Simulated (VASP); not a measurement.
# LiTi4Fe (I4/mcm) in VASP: single point with PBEsol

Aim: the single point of LiTi4Fe with PBEsol.

Program: VASP 6.6.1. These are calculated values, not measurements. Logs are shortened: lines on timing, memory, paths and dates and some standing lists are left out, and cuts for length are marked.

## (1) The cell of the first run

Symmetry: I4/mcm, No. 140, tetragonal system. Conventional cell: a = 5.717 Å, b = 5.717 Å, c = 9.863 Å, α = 90.00°, β = 90.00°, γ = 90.00°. Li (site symmetry 4/m) has 2 Fe at 2.47 Å and 8 Ti at 2.53 Å within 3.3 Å. Within 3.2 Å of Fe (site symmetry 422) lie 8 Ti at 2.43 Å and 2 Li at 2.47 Å. Within 3.2 Å of Ti (site symmetry m) lie 2 Fe at 2.43 Å and 2 Li at 2.53 Å and 9 Ti at 2.59 to 3.04 Å.

## (2) Single point, PBEsol

INCAR

```
PREC = Accurate
ENCUT = 520
EDIFF = 1E-7
ISMEAR = -1
SIGMA = 0.1
LREAL = F
LASPH = T
NELM = 100
ALGO = Normal
ISIF = 2
LWAVE = F
LCHARG = F
GGA = PS
NBANDS = 71
```

KPOINTS

```
regular mesh
0
Gamma
  7 7 7
```

POSCAR

```
LiTi4Fe
1.0
    0.0000000000      5.7169863000      0.0000000000
    5.7169863000      0.0000000000      0.0000000000
    2.8584936500      2.8584936500     -4.9312941500
Li Fe Ti
2 2 8
Direct
    0.0000000000      0.0000000000      0.0000000000
    0.5000000000      0.5000000000      0.0000000000
    0.2500000000      0.2500000000      0.5000000000
    0.7500000000      0.7500000000      0.5000000000
    0.7049200000      0.5256600000      0.2694200000
    0.5256600000      0.0256600000      0.2694200000
    0.0256600000      0.2049200000      0.2694200000
    0.2049200000      0.7049200000      0.2694200000
    0.7950800000      0.2950800000      0.7305800000
    0.9743400000      0.7950800000      0.7305800000
    0.4743400000      0.9743400000      0.7305800000
    0.2950800000      0.4743400000      0.7305800000
```

Potentials or basis: VASP PAW PBE potentials, release 64 (Li_sv, Fe, Ti_sv).

Launch:

```console
$ cat potpaw_PBE.64/Li_sv/POTCAR potpaw_PBE.64/Fe/POTCAR potpaw_PBE.64/Ti_sv/POTCAR > POTCAR
$ mpirun -np 1 vasp_std > vasp.out
```

OUTCAR:

```text
PREC = Accurate
   ENCUT = 520
   EDIFF = 1E-7
   ISMEAR = -1
   LREAL = F
   LASPH = T
   NELM = 100
   ISIF = 2
   GGA = PS

 ion  position               nearest neighbor table
   1  0.000  0.000  0.000-   4 2.47   3 2.47  12 2.53   5 2.53   6 2.53  11 2.53   9 2.53   8 2.53
                            10 2.53   7 2.53
   2  0.500  0.500  0.000-   3 2.47   4 2.47  10 2.53   7 2.53  11 2.53   6 2.53   9 2.53   8 2.53
                            12 2.53   5 2.53
   3  0.250  0.250  0.500-   5 2.43  10 2.43   9 2.43   8 2.43   6 2.43  11 2.43   7 2.43  12 2.43
                             1 2.47   2 2.47
   4  0.750  0.750  0.500-   7 2.43  12 2.43   9 2.43   8 2.43  11 2.43   6 2.43   5 2.43  10 2.43
                             2 2.47   1 2.47
   5  0.705  0.526  0.269-   3 2.43   4 2.43   1 2.53   2 2.53   7 2.59  10 2.66  12 2.70
   6  0.526  0.026  0.269-   3 2.43   4 2.43   1 2.53   2 2.53   8 2.59   9 2.66  11 2.70
   7  0.026  0.205  0.269-   4 2.43   3 2.43   2 2.53   1 2.53   5 2.59  12 2.66  10 2.70
   8  0.205  0.705  0.269-   3 2.43   4 2.43   1 2.53   2 2.53   6 2.59  11 2.66   9 2.70
   9  0.795  0.295  0.731-   3 2.43   4 2.43   1 2.53   2 2.53  11 2.59   6 2.66   8 2.70
  10  0.974  0.795  0.731-   3 2.43   4 2.43   2 2.53   1 2.53  12 2.59   5 2.66   7 2.70
  11  0.474  0.974  0.731-   3 2.43   4 2.43   1 2.53   2 2.53   9 2.59   8 2.66   6 2.70
  12  0.295  0.474  0.731-   4 2.43   3 2.43   1 2.53   2 2.53  10 2.59   7 2.66   5 2.70

  LATTYP: Found a body centered tetragonal cell.
 ALAT       =     5.7169863000
 C/A-ratio  =     1.7251376481

  Lattice vectors:

 A1 = (  -2.8584936500,   2.8584926500,   4.9312941500)
 A2 = (   2.8584926500,  -2.8584936500,   4.9312941500)
 A3 = (   2.8584936500,   2.8584936500,  -4.9312941500)

Analysis of symmetry for initial positions (statically):
=====================================================================
 Subroutine PRICEL returns:
 Original cell was already a primitive cell.

 Routine SETGRP: Setting up the symmetry group for a
 body centered tetragonal supercell.

 Subroutine GETGRP returns: Found 16 space group operations
 (whereof  8 operations were pure point group operations)
 out of a pool of 16 trial point group operations.

The static configuration has the point symmetry C_4h.
 The point group associated with its full space group is D_4h.

Analysis of symmetry for dynamics (positions and initial velocities):
=====================================================================
 Subroutine PRICEL returns:
 Original cell was already a primitive cell.

 Routine SETGRP: Setting up the symmetry group for a
 body centered tetragonal supercell.

 Subroutine GETGRP returns: Found 16 space group operations
 (whereof  8 operations were pure point group operations)
 out of a pool of 16 trial point group operations.

The dynamic configuration has the point symmetry C_4h.
 The point group associated with its full space group is D_4h.

 Subroutine INISYM returns: Found 16 space group operations
 (whereof  8 operations are pure point group operations),
 and found     1 'primitive' translations

----------------------------------------------------------------------------------------

                                     Primitive cell

  volume of cell :     161.1741

  direct lattice vectors                    reciprocal lattice vectors
     0.000000000  5.716986300  0.000000000     0.000000000  0.174917334  0.101393280
     5.716986300  0.000000000  0.000000000     0.174917334  0.000000000  0.101393280
     2.858493650  2.858493650 -4.931294150     0.000000000  0.000000000 -0.202786524

  length of vectors
     5.716986300  5.716986300  6.376490719     0.202179798  0.202179798  0.202786524

  position of ions in fractional coordinates (direct lattice)
     0.000000000  0.000000000  0.000000000
     0.500000000  0.500000000  0.000000000
     0.250000000  0.250000000  0.500000000
     0.750000000  0.750000000  0.500000000
     0.704920000  0.525660000  0.269420000
     0.525660000  0.025660000  0.269420000
     0.025660000  0.204920000  0.269420000
     0.204920000  0.704920000  0.269420000
     0.795080000  0.295080000  0.730580000
     0.974340000  0.795080000  0.730580000
     0.474340000  0.974340000  0.730580000
     0.295080000  0.474340000  0.730580000

  ion indices of the primitive-cell ions
   primitive index   ion index
                 1           1
                 2           2
                 3           3
                 4           4
                 5           5
                 6           6
                 7           7
                 8           8
                 9           9
                10          10
                11          11
                12          12

----------------------------------------------------------------------------------------

 KPOINTS: regular mesh

Automatic generation of k-mesh.
 Grid dimensions read from file:
 generate k-points for:    7    7    7

 Generating k-lattice:

  Cartesian coordinates                     Fractional coordinates (reciprocal lattice)
     0.000000000  0.024988191  0.014484754     0.142857143  0.000000000  0.000000000
     0.024988191  0.000000000  0.014484754     0.000000000  0.142857143  0.000000000
     0.000000000  0.000000000 -0.028969503     0.000000000  0.000000000  0.142857143

  Length of vectors
     0.028882828  0.028882828  0.028969503

  Shift w.r.t. Gamma in fractional coordinates (k-lattice)
     0.000000000  0.000000000  0.000000000

 Subroutine IBZKPT returns following result:
 ===========================================

 Found     40 irreducible k-points:

 Following reciprocal coordinates:
            Coordinates               Weight
  0.000000  0.000000  0.000000      1.000000
  0.142857  0.000000  0.000000      8.000000
  0.285714  0.000000 -0.000000      8.000000
  0.428571  0.000000  0.000000      8.000000
  0.142857  0.142857  0.000000      8.000000
  0.285714  0.142857  0.000000     16.000000
[... 16 lines left out ...]
  0.285714  0.285714  0.142857      8.000000
  0.428571  0.285714  0.142857     16.000000
 [... further k-points ...]
   k-points           NKPTS =     40   k-points in BZ     NKDIM =     40   number of bands    NBANDS=     71
   number of dos      NEDOS =    301   number of ions     NIONS =     12
   total plane-waves  NPLWV = 110592
   dimension x,y,z NGX =    48 NGY =   48 NGZ =   48
   dimension x,y,z NGXF=    96 NGYF=   96 NGZF=   96
   ions per type =               2   2   8
   NGX,Y,Z   is equivalent  to a cutoff of  13.96, 13.96, 12.51 a.u.
   NGXF,Y,Z  is equivalent  to a cutoff of  27.92, 27.92, 25.03 a.u.
 SYSTEM =  unknown system
   PREC   = accura    normal or accurate (medium, high low for compatibility)
   ISTART =      0    job   : 0-new  1-cont  2-samecut
   ICHARG =      2    charge: 1-file 2-atom 10-const
   ISPIN  =      1    spin polarized calculation?
   LNONCOLLINEAR =      F non collinear calculations
   LSORBIT =      F    spin-orbit coupling
   LASPH  =      T    aspherical Exc in radial PAW
   ENCUT  =  520.0 eV  38.22 Ry    6.18 a.u.  10.63 10.63 11.86*2*pi/ulx,y,z
   NELM   =    100;   NELMIN=  2; NELMDL= -5     # of ELM steps
   EDIFF  = 0.1E-06   stopping-criterion for ELM
   LREAL  =      F    real-space projection
   EDIFFG = 0.1E-05   stopping-criterion for IOM
   NSW    =      0    number of steps for IOM
   IBRION =     -1    ionic relax: 0-MD 1-quasi-New 2-CG
   NFREE  =      0    steps in history (QN), initial steepest desc. (CG)
   ISIF   =      2    stress and relaxation
   ISYM   =      2    0-nonsym 1-usesym 2-fastsym
   POTIM  = 0.5000    time-step for ionic-motion
   TEBEG  =    0.0;   TEEND  =   0.0 temperature during run
   PSTRESS=    0.0 pullay stress
   NELECT =     118.0000    total number of electrons
   NUPDOWN=      -1.0000    fix difference up-down
   EMIN   =  10.00;   EMAX   =-10.00  energy-range for DOS
   EFERMI =   0.00;   METHOD = LEGACY
   ISMEAR =    -1;   SIGMA  =   0.10  broadening in eV -4-tet -1-fermi 0-gaus
   EFERMI_NEDOS =   21; number of points for ismear=-14 and -15
   IALGO  =     38    algorithm
   IMIX   =      4    mixing-type and parameters
     AMIX     =   0.40;   BMIX     =  1.00
     AMIX_MAG =   1.60;   BMIX_MAG =  1.00
  volume/ion in A,a.u.               =      13.43        90.64
  Fermi-wavevector in a.u.,A,eV,Ry     =   1.475493  2.788277 29.620958  2.177079
  Thomas-Fermi vector in A             =   2.590135
   LORBIT       =      0    0 simple, 1 ext, 2 COOP (PROOUT), +10 PAW based schemes
   GGA     = PS    functional components
   LHFCALC =     F    Hartree Fock is set to
   AEXX    =    0.0000 exact exchange contribution
   IVDW    =     0    specifies the selected vdW correction
   LEPSILON=     F    determine dielectric tensor
   LRPA    =     F    only Hartree local field effects (RPA)
 non-spin polarized calculation
  energy-cutoff  :      520.00
  volume of cell :      161.17
 maximum number of plane-waves:      4359
 NGX is ok and might be reduce to    48
   NGX = 21   NGY = 21   NGZ = 23

 number of electron     117.9999963 magnetization

 Free energy of the ion-electron system (eV)
  ---------------------------------------------------
  ext. energy  EPLUGINS =         0.00000000
  ---------------------------------------------------
  free energy    TOTEN  =       -85.43860246 eV

  energy without entropy =      -84.92214416  energy(sigma->0) =      -85.18037331

 E-fermi :   8.4799     XC(G=0): -12.0973

 val. band max:        8.4779133142   @ k =   0.4286   0.4286   0.1429
 cond. band min:       8.4816622687   @ k =   0.4286   0.0000   0.0000
 fundamental gap:      0.0037489545
 Fermi energy:         8.4798681567

 k-point     1 :       0.0000    0.0000    0.0000
  band No.  band energies     occupation
      1     -47.8665      2.00000
      2     -47.7742      2.00000
      3     -47.7162      2.00000
      4     -47.7075      2.00000
      5     -47.6967      2.00000
      6     -47.6967      2.00000
[... 1765 lines left out ...]
     70       9.7816      0.00000
     71       9.9484      0.00000

 [... further k-points ...]

------------------------ aborting loop because EDIFF is reached ----------------------------------------

  FORCE on cell =-STRESS in cart. coord.  units (eV):
  Direction    XX          YY          ZZ          XY          YZ          ZX
  --------------------------------------------------------------------------------------
  -------------------------------------------------------------------------------------
  Total       14.1606790     14.1606790     17.5776141      0.0000000     -0.0000018     -0.0000018
  in kB      140.7665444    140.7665444    174.7331458      0.0000000     -0.0000177     -0.0000177
  external PRESSURE =     152.0887449 kB  Pullay stress =       0.0000000 kB

 VOLUME and BASIS-vectors are now :
 -----------------------------------------------------------------------------
  energy-cutoff  :      520.00
  volume of cell :      161.17
      direct lattice vectors                 reciprocal lattice vectors
     0.000000000  5.716986300  0.000000000     0.000000000  0.174917334  0.101393280
     5.716986300  0.000000000  0.000000000     0.174917334  0.000000000  0.101393280
     2.858493650  2.858493650 -4.931294150     0.000000000  0.000000000 -0.202786524

 POSITION                                       TOTAL-FORCE (eV/Angst)
 -----------------------------------------------------------------------------------
      0.00000      0.00000      0.00000         0.000000      0.000000      0.000000
      2.85849      2.85849      0.00000         0.000000      0.000000      0.000000
      2.85849      2.85849     -2.46565         0.000000      0.000000      0.000000
      5.71699      5.71699     -2.46565         0.000000      0.000000      0.000000
      3.77533      4.80015     -1.32859         0.162055     -0.162055     -0.577555
      0.91683      3.77533     -1.32859         0.162055      0.162055     -0.577555
      1.94166      0.91683     -1.32859        -0.162055      0.162055     -0.577555
      4.80015      1.94166     -1.32859        -0.162055     -0.162055     -0.577555
      3.77533      6.63382     -3.60270         0.162055      0.162055      0.577555
      6.63382      7.65865     -3.60270         0.162055     -0.162055      0.577555
      7.65865      4.80015     -3.60270        -0.162055     -0.162055      0.577555
      4.80015      3.77533     -3.60270        -0.162055      0.162055      0.577555
 -----------------------------------------------------------------------------------
    total drift:                                0.000000      0.000000     -0.000000

  FREE ENERGIE OF THE ION-ELECTRON SYSTEM (eV)
  ---------------------------------------------------
  free  energy   TOTEN  =       -85.4386024630 eV

  energy  without entropy=      -84.9221441607  energy(sigma->0) =      -85.18037331
```

Wall time 12 min (1 thread of Intel Xeon Platinum 8259CL at 2.50GHz (Skylake/Cascade Lake), shared host); peak memory 0.54 GiB.

What came out:

```
Free energy            : -85.4386 eV
Largest force          : 0.621 eV/Å
Band gap on the k mesh : zero (bands 59 and 60 overlap by 0.11 eV)
```

Forces on the atoms (eV/Å):
```
Li   0.000  0.000  0.000
Li   0.000  0.000  0.000
Fe   0.000  0.000  0.000
Fe   0.000  0.000  0.000
Ti   0.162 -0.162 -0.578
Ti   0.162  0.162 -0.578
Ti  -0.162  0.162 -0.578
Ti  -0.162 -0.162 -0.578
Ti   0.162  0.162  0.578
Ti   0.162 -0.162  0.578
Ti  -0.162 -0.162  0.578
Ti  -0.162  0.162  0.578
```

Levels at points of the mesh, in eV from the Fermi level:
```tsv
k point	band 56	band 57	band 58	band 59	band 60	band 61	band 62	band 63
(0.00, 0.00, 0.00)	-0.66	-0.65	-0.65	-0.11	-0.03	0.07	0.18	0.18
```

Caveat: the cutoff is under 1.25 times the usual one of these potentials, so pressure, stress and relaxed cells hold a basis-set (Pulay) error; the PAW data sets were made with another functional, which shifts forces and pressure a little; the run has no spin polarisation.
